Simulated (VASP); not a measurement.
# GdN (Pm-3m) in VASP: a series of runs

GdN is run at these levels: r2SCAN; tasks: single point.

Everything below comes from runs of VASP 6.6.1. Logs are shortened: lines on timing, memory, paths and dates and some standing lists are left out, and cuts for length are marked.

### 1 The cell of the first run

It takes space group Pm-3m (No. 221, cubic). The conventional cell has a = 3.019 Å, b = 3.019 Å, c = 3.019 Å, α = 90.00°, β = 90.00°, γ = 90.00°. Within 3.4 Å of Gd (site symmetry m-3m) lie 8 N at 2.61 Å and 6 Gd at 3.02 Å. N (site symmetry m-3m) has 8 Gd at 2.61 Å and 6 N at 3.02 Å within 3.4 Å.

### 2 Single point, r2SCAN, collinear spin, ferromagnetic start

POSCAR

```
GdN
1.0
    3.0188911066      0.0000000000      0.0000000000
    0.0000000000      3.0188911066      0.0000000000
    0.0000000000      0.0000000000      3.0188911066
Gd N
1 1
Direct
    0.0000000000      0.0000000000      0.0000000000
    0.5000000000      0.5000000000      0.5000000000
```

INCAR.step1

```
ALGO     = Normal         # electronic algorithm
EDIFF    = 1E-5           # SCF threshold, eV
ENCUT    = 800            # plane-wave cutoff, eV
GGA      = PE             # functional
GGA_COMPAT= F            
ISMEAR   = 0              # smearing method
ISPIN    = 2              # spin polarisation
LASPH    = T              # aspherical terms in the spheres
LCHARG   = F              # write CHGCAR
LMAXMIX  = 6              # l up to which the mixer works
LREAL    = F              # projectors in reciprocal space
LWAVE    = T              # write WAVECAR
MAGMOM   = 7 0            # initial moments
NBANDS   = 22             # bands
NELM     = 200            # most SCF steps
PREC     = Accurate       # precision mode
SIGMA    = 0.05           # smearing width, eV
```

INCAR.step2

```
ALGO     = Normal         # electronic algorithm
EDIFF    = 1E-6           # SCF threshold, eV
ENCUT    = 800            # plane-wave cutoff, eV
GGA_COMPAT= F            
ISIF     = 2              # what is computed and relaxed
ISMEAR   = 0              # smearing method
ISPIN    = 2              # spin polarisation
ISTART   = 1            
LASPH    = T              # aspherical terms in the spheres
LCHARG   = F              # write CHGCAR
LMAXMIX  = 6              # l up to which the mixer works
LMIXTAU  = T            
LORBIT   = 11             # projections on sites
LREAL    = F              # projectors in reciprocal space
LWAVE    = F              # write WAVECAR
MAGMOM   = 7 0            # initial moments
METAGGA  = R2SCAN         # meta-GGA
NBANDS   = 22             # bands
NELM     = 200            # most SCF steps
PREC     = Accurate       # precision mode
SIGMA    = 0.05           # smearing width, eV
```

KPOINTS

```
k-points
0
Gamma
  12 12 12
```

Potentials or basis: VASP PAW PBE potentials, release 64 (Gd, N).

On the command line:

```sh
cat potpaw_PBE.64/Gd/POTCAR potpaw_PBE.64/N/POTCAR > POTCAR
cp INCAR.step1 INCAR
mpirun -np 1 vasp_std > vasp.out
cp INCAR.step2 INCAR
mpirun -np 1 vasp_std > vasp.out
```

OUTCAR:

```text
EDIFF = 1E-6
   ENCUT = 800
   ISIF = 2
   ISMEAR = 0
   ISPIN = 2
   ISTART = 1
   LASPH = T
   LORBIT = 11
   LREAL = F
   METAGGA = R2SCAN
   NELM = 200
   PREC = Accurate

 ion  position               nearest neighbor table
   1  0.000  0.000  0.000-   2 2.61   2 2.61   2 2.61   2 2.61   2 2.61   2 2.61   2 2.61   2 2.61

   2  0.500  0.500  0.500-   1 2.61   1 2.61   1 2.61   1 2.61   1 2.61   1 2.61   1 2.61   1 2.61

  LATTYP: Found a simple cubic cell.
 ALAT       =     3.0188911066

  Lattice vectors:

 A1 = (   3.0188911066,   0.0000000000,   0.0000000000)
 A2 = (   0.0000000000,   3.0188911066,   0.0000000000)
 A3 = (   0.0000000000,   0.0000000000,   3.0188911066)

Analysis of symmetry for initial positions (statically):
=====================================================================
 Subroutine PRICEL returns:
 Original cell was already a primitive cell.

 Routine SETGRP: Setting up the symmetry group for a
 simple cubic supercell.

 Subroutine GETGRP returns: Found 48 space group operations
 (whereof 48 operations were pure point group operations)
 out of a pool of 48 trial point group operations.

The static configuration has the point symmetry O_h .

Analysis of symmetry for dynamics (positions and initial velocities):
=====================================================================
 Subroutine PRICEL returns:
 Original cell was already a primitive cell.

 Routine SETGRP: Setting up the symmetry group for a
 simple cubic supercell.

 Subroutine GETGRP returns: Found 48 space group operations
 (whereof 48 operations were pure point group operations)
 out of a pool of 48 trial point group operations.

The dynamic configuration has the point symmetry O_h .

Analysis of structural, dynamic, and magnetic symmetry:
=====================================================================
 Subroutine PRICEL returns:
 Original cell was already a primitive cell.

 Routine SETGRP: Setting up the symmetry group for a
 simple cubic supercell.

 Subroutine GETGRP returns: Found 48 space group operations
 (whereof 48 operations were pure point group operations)
 out of a pool of 48 trial point group operations.

The overall configuration has the point symmetry O_h .

 Subroutine INISYM returns: Found 48 space group operations
 (whereof 48 operations are pure point group operations),
 and found     1 'primitive' translations

----------------------------------------------------------------------------------------

                                     Primitive cell

  volume of cell :      27.5133

  direct lattice vectors                    reciprocal lattice vectors
     3.018891107  0.000000000  0.000000000     0.331247456  0.000000000  0.000000000
     0.000000000  3.018891107  0.000000000     0.000000000  0.331247456  0.000000000
     0.000000000  0.000000000  3.018891107     0.000000000  0.000000000  0.331247456

  length of vectors
     3.018891107  3.018891107  3.018891107     0.331247456  0.331247456  0.331247456

  position of ions in fractional coordinates (direct lattice)
     0.000000000  0.000000000  0.000000000
     0.500000000  0.500000000  0.500000000

  ion indices of the primitive-cell ions
   primitive index   ion index
                 1           1
                 2           2

----------------------------------------------------------------------------------------

 KPOINTS: k-points

Automatic generation of k-mesh.
 Grid dimensions read from file:
 generate k-points for:   12   12   12

 Generating k-lattice:

  Cartesian coordinates                     Fractional coordinates (reciprocal lattice)
     0.027603955  0.000000000  0.000000000     0.083333333  0.000000000  0.000000000
     0.000000000  0.027603955  0.000000000     0.000000000  0.083333333  0.000000000
     0.000000000  0.000000000  0.027603955     0.000000000  0.000000000  0.083333333

  Length of vectors
     0.027603955  0.027603955  0.027603955

  Shift w.r.t. Gamma in fractional coordinates (k-lattice)
     0.000000000  0.000000000  0.000000000

 Subroutine IBZKPT returns following result:
 ===========================================

 Found     84 irreducible k-points:

 Following reciprocal coordinates:
            Coordinates               Weight
  0.000000  0.000000  0.000000      1.000000
  0.083333  0.000000  0.000000      6.000000
  0.166667  0.000000  0.000000      6.000000
  0.250000  0.000000  0.000000      6.000000
  0.333333  0.000000  0.000000      6.000000
  0.416667  0.000000  0.000000      6.000000
[... 16 lines left out ...]
  0.333333  0.333333  0.000000     12.000000
  0.416667  0.333333  0.000000     24.000000
 [... further k-points ...]
   k-points           NKPTS =     84   k-points in BZ     NKDIM =     84   number of bands    NBANDS=     22
   number of dos      NEDOS =    301   number of ions     NIONS =      2
   total plane-waves  NPLWV =  21952
   dimension x,y,z NGX =    28 NGY =   28 NGZ =   28
   dimension x,y,z NGXF=    56 NGYF=   56 NGZF=   56
   ions per type =               1   1
   NGX,Y,Z   is equivalent  to a cutoff of  15.42, 15.42, 15.42 a.u.
   NGXF,Y,Z  is equivalent  to a cutoff of  30.84, 30.84, 30.84 a.u.
 SYSTEM =  unknown system
   PREC   = accura    normal or accurate (medium, high low for compatibility)
   ISTART =      1    job   : 0-new  1-cont  2-samecut
   ICHARG =      0    charge: 1-file 2-atom 10-const
   ISPIN  =      2    spin polarized calculation?
   LNONCOLLINEAR =      F non collinear calculations
   LSORBIT =      F    spin-orbit coupling
   LASPH  =      T    aspherical Exc in radial PAW
   ENCUT  =  800.0 eV  58.80 Ry    7.67 a.u.   6.96  6.96  6.96*2*pi/ulx,y,z
   NELM   =    200;   NELMIN=  2; NELMDL=  0     # of ELM steps
   EDIFF  = 0.1E-05   stopping-criterion for ELM
   LREAL  =      F    real-space projection
   EDIFFG = 0.1E-04   stopping-criterion for IOM
   NSW    =      0    number of steps for IOM
   IBRION =     -1    ionic relax: 0-MD 1-quasi-New 2-CG
   NFREE  =      0    steps in history (QN), initial steepest desc. (CG)
   ISIF   =      2    stress and relaxation
   ISYM   =      2    0-nonsym 1-usesym 2-fastsym
   POTIM  = 0.5000    time-step for ionic-motion
   TEBEG  =    0.0;   TEEND  =   0.0 temperature during run
   PSTRESS=    0.0 pullay stress
   NELECT =      23.0000    total number of electrons
   NUPDOWN=      -1.0000    fix difference up-down
   EMIN   =  10.00;   EMAX   =-10.00  energy-range for DOS
   EFERMI =   0.00;   METHOD = LEGACY
   ISMEAR =     0;   SIGMA  =   0.05  broadening in eV -4-tet -1-fermi 0-gaus
   EFERMI_NEDOS =   21; number of points for ismear=-14 and -15
   IALGO  =     38    algorithm
   IMIX   =      4    mixing-type and parameters
     AMIX     =   0.40;   BMIX     =  1.00
     AMIX_MAG =   1.60;   BMIX_MAG =  1.00
  volume/ion in A,a.u.               =      13.76        92.83
  Fermi-wavevector in a.u.,A,eV,Ry     =   1.542186  2.914308 32.359234  2.378337
  Thomas-Fermi vector in A             =   2.648026
   LORBIT       =     11    0 simple, 1 ext, 2 COOP (PROOUT), +10 PAW based schemes
   METAGGA = R2SCAN    functional components
   LHFCALC =     F    Hartree Fock is set to
   AEXX    =    0.0000 exact exchange contribution
   IVDW    =     0    specifies the selected vdW correction
   LEPSILON=     F    determine dielectric tensor
   LRPA    =     F    only Hartree local field effects (RPA)
 spin polarized calculation
 Gauss-broadening in eV      SIGMA  =   0.05
  energy-cutoff  :      800.00
  volume of cell :       27.51
 maximum number of plane-waves:      1434
 NGX is ok and might be reduce to    28

 number of electron      23.0000004 magnetization       6.9999251

 Free energy of the ion-electron system (eV)
  ---------------------------------------------------
  ext. energy  EPLUGINS =         0.00000000
  ---------------------------------------------------
  free energy    TOTEN  =       -52.16047886 eV

  energy without entropy =      -52.16003356  energy(sigma->0) =      -52.16025621

 E-fermi :   5.1753     XC(G=0): -13.0881

 val. band max:        5.1230771443   @ k =   0.0833   0.0833   0.0000
 cond. band min:       5.1897875220   @ k =   0.4167   0.0000   0.0000
 fundamental gap:      0.0667103777
 Fermi energy:         5.1752863310

 spin component 1

 k-point     1 :       0.0000    0.0000    0.0000
  band No.  band energies     occupation
      1     -41.4443      1.00000
      2     -17.3702      1.00000
      3     -17.3702      1.00000
      4     -17.3702      1.00000
      5      -9.2942      1.00000
      6       0.4275      1.00000
[... 14 lines left out ...]
     21      12.5833      0.00000
     22      23.5940      0.00000

 k-point     2 :       0.0833    0.0000    0.0000
  band No.  band energies     occupation
      1     -41.4329      1.00000
      2     -17.5181      1.00000
      3     -17.3577      1.00000
      4     -17.3577      1.00000
      5      -9.1688      1.00000
      6       0.4058      1.00000
[... 14 lines left out ...]
     21      12.6218      0.00000
     22      22.4156      0.00000
[... 523 lines left out ...]
     21      16.1468      0.00000
     22      21.0361      0.00000

 k-point    24 :       0.4167    0.3333    0.0000
  band No.  band energies     occupation
      1     -41.1600      1.00000
      2     -18.8123      1.00000
      3     -18.4487      1.00000
      4     -17.0739      1.00000
      5      -8.0797      1.00000
      6       0.2312      1.00000
[... 14 lines left out ...]
     21      17.1803      0.00000
     22      20.9143      0.00000

 [... further k-points ...]

 spin component 2

 k-point     1 :       0.0000    0.0000    0.0000
  band No.  band energies     occupation
      1     -37.7722      1.00000
      2     -14.7233      1.00000
      3     -14.7233      1.00000
      4     -14.7233      1.00000
      5      -9.2877      1.00000
      6       4.8216      1.00000
[... 14 lines left out ...]
     21      14.1137      0.00000
     22      24.1360      0.00000

 k-point     2 :       0.0833    0.0000    0.0000
  band No.  band energies     occupation
      1     -37.7577      1.00000
      2     -14.9278      1.00000
      3     -14.7072      1.00000
      4     -14.7072      1.00000
      5      -9.1283      1.00000
      6       4.2638      1.00000
[... 14 lines left out ...]
     21      14.1605      0.00000
     22      23.0981      0.00000
[... 523 lines left out ...]
     21      17.6820      0.00000
     22      21.8729      0.00000

 k-point    24 :       0.4167    0.3333    0.0000
  band No.  band energies     occupation
      1     -37.4095      1.00000
      2     -16.4878      1.00000
      3     -16.0187      1.00000
      4     -14.3428      1.00000
      5      -8.1083      1.00000
      6       2.2982      1.00000
[... 14 lines left out ...]
     21      18.8444      0.00000
     22      21.8851      0.00000

 [... further k-points ...]

------------------------ aborting loop because EDIFF is reached ----------------------------------------

  FORCE on cell =-STRESS in cart. coord.  units (eV):
  Direction    XX          YY          ZZ          XY          YZ          ZX
  --------------------------------------------------------------------------------------
  -------------------------------------------------------------------------------------
  Total        0.0595463      0.0595463      0.0595463      0.0000000      0.0000000      0.0000000
  in kB        3.4675525      3.4675525      3.4675525      0.0000000      0.0000000      0.0000000
  external PRESSURE =       3.4675525 kB  Pullay stress =       0.0000000 kB

 VOLUME and BASIS-vectors are now :
 -----------------------------------------------------------------------------
  energy-cutoff  :      800.00
  volume of cell :       27.51
      direct lattice vectors                 reciprocal lattice vectors
     3.018891107  0.000000000  0.000000000     0.331247456  0.000000000  0.000000000
     0.000000000  3.018891107  0.000000000     0.000000000  0.331247456  0.000000000
     0.000000000  0.000000000  3.018891107     0.000000000  0.000000000  0.331247456

 POSITION                                       TOTAL-FORCE (eV/Angst)
 -----------------------------------------------------------------------------------
      0.00000      0.00000      0.00000         0.000000      0.000000      0.000000
      1.50945      1.50945      1.50945         0.000000      0.000000      0.000000
 -----------------------------------------------------------------------------------
    total drift:                                0.000000      0.000000      0.000000

  FREE ENERGIE OF THE ION-ELECTRON SYSTEM (eV)
  ---------------------------------------------------
  free  energy   TOTEN  =       -52.1604788599 eV

  energy  without entropy=      -52.1600335591  energy(sigma->0) =      -52.16025621

 total charge

# of ion       s       p       d       f       tot
--------------------------------------------------
    1        2.043   5.666   0.551   7.028  15.289
    2        1.245   2.389   0.000   0.000   3.634
--------------------------------------------------
tot          3.288   8.055   0.551   7.028  18.923

 magnetization (x)

# of ion       s       p       d       f       tot
--------------------------------------------------
    1       -0.006  -0.125   0.111   6.811   6.790
    2       -0.004  -0.087   0.000   0.000  -0.091
--------------------------------------------------
tot         -0.010  -0.212   0.111   6.811   6.699
```

Run time: 19 min. Hardware: 1 thread of Oxide Virtual Turin-like, shared host; peak memory 0.29 GiB.

Results:

```
Free energy                                           : -52.1605 eV
Pressure                                              : 0.3 GPa
Band gap on the k mesh                                : zero (filled and empty bands overlap)
Net moment                                            : 7.00 μB per cell
Site moments                                          : Gd +6.79; N -0.09 μB
Valence electrons inside the program's atomic spheres : Gd 15.29; N 3.63
```

Levels at points of the mesh, in eV from the Fermi level:
Spin up:
```tsv
k point	band 13	band 14	band 15	band 16	band 17	band 18
(0.00, 0.00, 0.00)	-1.00	-1.00	0.27	0.27	0.27	5.01
(0.50, 0.00, 0.00)	-4.53	-1.44	-1.44	0.10	6.47	7.85
(0.50, 0.50, 0.00)	-1.85	-1.85	0.57	0.61	3.12	4.25
(0.50, 0.50, 0.50)	-4.59	-4.59	-4.45	8.34	8.34	8.34
```
Spin down:
```csv
k point,band 4,band 5,band 6,band 7,band 8,band 9,band 10,band 11,band 12,band 13
"(0.00, 0.00, 0.00)",-19.90,-14.46,-0.35,-0.35,-0.35,0.10,0.10,2.32,2.32,2.32
"(0.50, 0.00, 0.00)",-19.65,-12.45,-4.71,-1.36,-1.36,1.36,1.92,2.12,2.36,2.36
"(0.50, 0.50, 0.00)",-19.45,-13.65,-2.03,-2.03,-0.46,1.88,2.26,2.26,2.63,2.63
"(0.50, 0.50, 0.50)",-21.21,-12.64,-4.92,-4.92,-4.92,2.31,2.31,2.31,2.62,2.67
```

Caveat: the PAW data sets were made with another functional, which shifts forces and pressure a little; spin-orbit coupling is left out, which moves the levels of the heavy elements; a cell with one magnetic atom can't hold antiferromagnetic order, which such compounds often take; semilocal functionals describe open f shells poorly, which spoils levels, moments and volumes. The state reached can hang on the start; a lower one may exist.

[end of part 1 of 2]

The gap in the log of VASP goes by the Fermi energy; the results here count the filled bands.